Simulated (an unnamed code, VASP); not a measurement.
# Two plane-wave programs on SiGe

File POSCAR:

```
SiGe
1.0
    3.9259694896      0.0000000000      0.0000000000
   -1.9629847448      3.3999893125      0.0000000000
    0.0000000000      0.0000000000      6.4800500846
Ge Si
2 2
Direct
    0.3333333333      0.6666666667      0.0003974040
    0.6666666667      0.3333333333      0.5003974040
    0.3333333333      0.6666666667      0.3746025960
    0.6666666667      0.3333333333      0.8746025960
```

File INCAR.step1:

```
SYSTEM = SiGe
PREC = Accurate
ENCUT = 520
ISMEAR = 0
SIGMA = 0.01
LREAL = .False.
LASPH = .True.
NELM = 60
NBANDS = 26
GGA = PE
ALGO = Normal
EDIFF = 1E-4
LWAVE = .True.
LCHARG = .False.
```

INCAR.step2

```
SYSTEM = SiGe
PREC = Accurate
ENCUT = 520
EDIFF = 1E-7
ISMEAR = 0
SIGMA = 0.01
LREAL = .False.
LASPH = .True.
NELM = 60
ALGO = Normal
ISIF = 2
LWAVE = .False.
LCHARG = .False.
METAGGA = R2SCAN
LMIXTAU = .True.
NBANDS = 26
ISTART = 1
```

File KPOINTS:

```
regular mesh
0
Gamma
  12 12 4
  0 0 0
```

Input for the unnamed code:

```yaml
crystal:
  lattice:
    - [3.9259694896, 0.0, 0.0]
    - [-1.9629847448, 3.3999893125, 0.0]
    - [0.0, 0.0, 6.4800500846]
  atoms:
    - { symbol: Ge, position: [0.3333333333, 0.6666666667, 0.000397404] }
    - { symbol: Ge, position: [0.6666666667, 0.3333333333, 0.500397404] }
    - { symbol: Si, position: [0.3333333333, 0.6666666667, 0.374602596] }
    - { symbol: Si, position: [0.6666666667, 0.3333333333, 0.874602596] }
kpoints:
  mp_grid: { grid: [12, 12, 4] }
  band_path:
    path:
      - [0.0, 0.0, 0.0]
      - [0.5, 0.0, 0.0]
      - [0.3333333333, 0.3333333333, 0.0]
      - [0.0, 0.0, 0.5]
      - [0.5, 0.0, 0.5]
      - [0.3333333333, 0.3333333333, 0.5]
    npoints: 1
hamiltonian:
  xc: r2scan
scf:
  occupations: { method: fixed }
  n_extra_bands: 5
output:
  forces: true
  stress: true
  eigenvalues: true
```

Change from the starting cell: hydrostatic strain +0.5%.

Alike in both runs: task single point; functional r2SCAN; k mesh 12 × 12 × 4; no spin polarisation.

```csv
,VASP,unnamed code
version,VASP 6.6.1,unnamed code
potentials or method,"VASP PAW PBE potentials, release 64 (Ge_d, Si)","plane waves, PAW"
plane-wave cutoff (eV),520,500
occupations,"gaussian, width 0.01 eV",fixed
valence electrons in the cell,36,36
```

The unnamed code gave:

| Item | Value |
| --- | --- |
| gap on the k mesh at the Fermi level (eV) | 0.68 |
| pressure (GPa) | -1.2 |
| traceless stress, the component that is largest in VASP (GPa) | 0.14 |

**Question.** Estimate VASP's values.

**Answer.** gap on the k mesh at the Fermi level (eV): 0.68; pressure (GPa): -1.3; traceless stress, the component that is largest in VASP (GPa): 0.15.

VASP's potentials were made for PBE, not for r2SCAN.

How long it took:

|  | unnamed code | VASP |
| --- | --- | --- |
| wall time | 12 s | not given |
| run on | 2 threads | 1 core |
| processor | Arm Neoverse V2 | Intel Xeon 6975P-C (Granite Rapids) |
| launch command | `dft run input.yaml --threads 2 --pin off --max-ram 2211MiB --backend cpu --events-out ev --progress --plain --runs-dir out` | `mpirun -np 1 vasp_std > vasp.out` |

Each time is that of a single run on a host shared with other jobs, which can slow it. A run may also have computed things that aren't shown. The unnamed code was a development build.
